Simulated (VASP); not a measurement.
Input of a VASP 6.6.1 run:

Contents of INCAR:

```
PREC     = Accurate       # precision mode
ENCUT    = 520            # plane-wave cutoff, eV
EDIFF    = 1E-7           # SCF threshold, eV
ISMEAR   = 0              # smearing method
SIGMA    = 0.15           # smearing width, eV
LREAL    = F              # projectors in reciprocal space
LASPH    = T              # aspherical terms in the spheres
NELM     = 150            # most SCF steps
ALGO     = Normal         # electronic algorithm
ISIF     = 2              # what is computed and relaxed
LWAVE    = F              # write WAVECAR
LCHARG   = F              # write CHGCAR
ISPIN    = 2              # spin polarisation
MAGMOM   = 1.94 1.94      # initial moments
LORBIT   = 11             # projections on sites
LMAXMIX  = 4              # l up to which the mixer works
GGA      = PS             # functional
NBANDS   = 20             # bands
```

The input KPOINTS:

```
Automatic mesh
0
Gamma
  24 24 12
```

Contents of POSCAR:

```
Co
1.0
    2.4182408346      0.0000000000      0.0000000000
   -1.2091204173      2.0942579953      0.0000000000
    0.0000000000      0.0000000000      4.4182800000
Co
2
Direct
    0.3333333333      0.6666666667      0.2500000000
    0.6666666667      0.3333333333      0.7500000000
```

Potentials or basis: VASP PAW PBE potentials, release 64 (Co).

Launch:

```console
$ cat potpaw_PBE.64/Co/POTCAR > POTCAR
$ mpirun -np 1 vasp_std > vasp.out
```

Task: What does it give for the site moments?

Result: Co +1.67 μB.

Task: Predict the net moment.

Result: 3.31 μB per cell.

Stress tensor (GPa, compression positive):
```
 -2.22   0.00   0.00
  0.00  -2.22   0.00
  0.00   0.00 -32.07
```

Caveat: the cell differs from its parent crystal (strain -0.040 along x and y, +0.080 along z); the stress differs along the axes, from -32 to -2 GPa; the PAW data sets were made with another functional, which shifts forces and pressure a little.

Run time: the PBEsol single point behind this (2 atoms in its input) took 4.8 min on one MPI rank of AMD EPYC 7R13 (Zen 3). The host was shared with other jobs.
